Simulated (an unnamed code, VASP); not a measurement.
# InSb in VASP and in the unnamed code

```
In Sb
1.0
     4.64532    0.00000    0.00000
    -2.32266    4.02297    0.00000
     0.00000    0.00000   19.04912
In Sb
2 2
Direct
  0.33333 0.66667 0.27689
  0.66667 0.33333 0.51546
  0.66667 0.33333 0.23623
  0.00000 0.00000 0.47480
```

Alike in both runs: task single point; functional PBE; dispersion D3(BJ); k mesh 6 × 6 × 1; occupations gaussian, width 0.05 eV; no spin polarisation.

|  | VASP | unnamed code |
| --- | --- | --- |
| version | VASP 6.6.1 | unnamed code |
| potentials or method | VASP PAW PBE potentials, release 64 (In_d, Sb), cutoff 400 eV | scalar-relativistic, plane waves, PAW |
| valence electrons in the cell | 36 | 56 |

|  | VASP | unnamed code | unnamed code less VASP |
| --- | --- | --- | --- |
| gap on the k mesh at the Fermi level (eV) | 0.30 | 0.32 | +0.014 |
| least direct gap on the mesh (eV) | 0.30 | 0.32 | +0.014 |
| rms of the force components (eV/Å) | 0.062 | 0.061 | -0.0011 |

VASP's potentials hold 36 valence electrons a cell and the unnamed code's 56, so a difference there can come from the potentials and not from the codes.

Neither program's run includes spin-orbit coupling.

Time and hardware:

- unnamed code: 6.7 s of wall time on 1 thread of an Intel Xeon Platinum 8559C (Emerald Rapids), started by `dft run input.yaml --threads 1 --pin off --max-ram 3072MiB --backend cpu --events-out ev --progress --plain --runs-dir out`.

Each run was timed once on a host shared with other jobs, which can slow it. A time includes anything else that the run computed. The unnamed code was a development build.
